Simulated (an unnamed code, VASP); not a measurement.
## Two plane-wave programs on LuBeSi4

```
CELL_PARAMETERS angstrom
3.69434 0.00000 0.00000
0.00000 3.69434 0.00000
0.00000 0.00000 7.25066
ATOMIC_POSITIONS crystal
Lu 0.00000 0.00000 0.50000
Be 0.50000 0.50000 0.00000
Si 0.00000 0.50000 0.80415
Si 0.50000 0.00000 0.80415
Si 0.00000 0.50000 0.19585
Si 0.50000 0.00000 0.19585
```

Alike in both runs: task relaxation of cell and atoms; functional PBE; k mesh 6 × 6 × 4; occupations gaussian, width 0.1 eV; no spin polarisation.

```csv
,VASP,unnamed code
version,VASP 6.6.1,unnamed code
potentials or method,"VASP PAW PBE potentials, release 64 (Lu, Be, Si)","scalar-relativistic, plane waves, PAW"
plane-wave cutoff (eV),600,420
valence electrons in the cell,43,43
```

```tsv
	VASP	unnamed code	unnamed code less VASP
gap on the k mesh at the Fermi level, each at its own relaxed structure (eV)	none	none	-
relaxed volume (Å³/atom)	16.43	16.42	-0.014
relaxed length of the cell vector where the two differ most in proportion (Å)	3.647	3.646	-0.0016
```

A gap of «none» marks a metal or a gap that the smearing closes.

Spin-orbit coupling is off throughout.

Time and hardware:

- unnamed code: 18 s of wall time on 1 thread of an Intel Xeon 6975P-C (Granite Rapids), started by `dft run input.yaml --threads 1 --pin off --max-ram 2560MiB --backend cpu --events-out ev --progress --plain --runs-dir out`.

Each run was timed once on a host shared with other jobs, which can slow it. The unnamed code's time covers its whole relaxation, of 5 steps. The unnamed code was a development build.
